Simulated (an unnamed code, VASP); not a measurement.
## One calculation of La3In, two programs

```
CELL_PARAMETERS angstrom
5.06839 0.00000 0.00000
0.00000 5.06839 0.00000
0.00000 0.00000 5.06839
ATOMIC_POSITIONS crystal
La 0.00000 0.50000 0.50000
La 0.50000 0.00000 0.50000
La 0.50000 0.50000 0.00000
In 0.00000 0.00000 0.00000
```

Change from the starting cell: volume scaled by 0.99, crystal datasets.

Alike in both runs: task electric field gradients; functional PBEsol; k mesh 7 × 7 × 7; occupations fermi-dirac, width 0.05 eV; no spin polarisation.

|  | VASP | unnamed code |
| --- | --- | --- |
| version | VASP 6.6.1 | unnamed code |
| potentials or method | VASP PAW PBE potentials, release 64 (La, In_d), cutoff 520 eV | all-electron PAW with datasets made for the crystal, scalar-relativistic |

The unnamed code gave:

| Quantity | Value |
| --- | --- |
| pressure (GPa) | -2.3 |
| size of Vzz on the site where it differs most (V/Å²) | 131.0 |

**Question.** Which values does VASP return?

**Answer.** Pressure (GPa): -2.3; size of Vzz on the site where it differs most (V/Å²): 135.5.

VASP's potentials were made for PBE, not for PBEsol. The unnamed code ran all-electron here, and VASP with PAW potentials.

Spin-orbit coupling is off throughout.

Cost of the runs:

|  | VASP | unnamed code |
| --- | --- | --- |
| wall time | not given | 14 s |
| run on | 1 core | 1 thread |
| processor | Intel Xeon Platinum 8488C (Sapphire Rapids) | Intel Xeon 6975P-C (Granite Rapids) |
| launch command | `mpirun -np 1 vasp_std > vasp.out` | `dft run input.yaml --threads 1 --pin off --max-ram 4096MiB --backend cpu --events-out ev --progress --plain --runs-dir out` |

Each time is that of a single run on a host shared with other jobs, which can slow it. A time includes anything else that the run computed. The unnamed code was a development build. These times show the scale of the cost.
